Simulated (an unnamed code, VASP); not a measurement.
**Mg2Sn in VASP and in the unnamed code**

```
CELL_PARAMETERS angstrom
0.03379 3.39640 3.39640
3.39640 0.03379 3.39640
3.39640 3.39640 0.03379
ATOMIC_POSITIONS crystal
Mg 0.25000 0.25000 0.25000
Mg 0.75000 0.75000 0.75000
Sn 0.00000 0.00000 0.00000
```

Change from the starting cell: equal xy, yz and zx shear strains of +1 %.

Alike in both runs: task single point; functional LDA; k mesh 11 × 11 × 11; occupations fermi-dirac, width 0.08 eV; no spin polarisation.

|  | VASP | unnamed code |
| --- | --- | --- |
| version | VASP 6.6.1 | unnamed code |
| potentials or method | VASP PAW LDA potentials, release 64 (Mg, Sn_d), cutoff 600 eV | all-electron LAPW, scalar-relativistic |

```tsv
	VASP	unnamed code	unnamed code less VASP
pressure (GPa)	-2.0	-1.8	+0.27
traceless stress, the component that is largest in VASP (GPa)	-0.34	-0.34	+0.002
rms of the force components (eV/Å)	0.015	0.015	+0.0002
```

LDA's correlation is that of Perdew and Zunger in VASP and of Perdew and Wang (1992) in the unnamed code. Atom by atom the forces differ by 0.000 eV/Å (rms over components). The unnamed code ran all-electron here, and VASP with PAW potentials.

How long it took:

|  | VASP | unnamed code |
| --- | --- | --- |
| wall time | not given | 47 s |
| run on | 1 core | 1 thread |
| processor | Intel Xeon 6975P-C (Granite Rapids) | Arm Neoverse V1 |
| launch command | `mpirun -np 1 vasp_std > vasp.out` | `dft run input.yaml --threads 1 --pin off --max-ram 4096MiB --backend cpu --events-out ev --progress --plain --runs-dir out` |

Each time is that of a single run on a host shared with other jobs, which can slow it. A run may also have computed things that aren't shown. The unnamed code was a development build. These times show the scale of the cost.
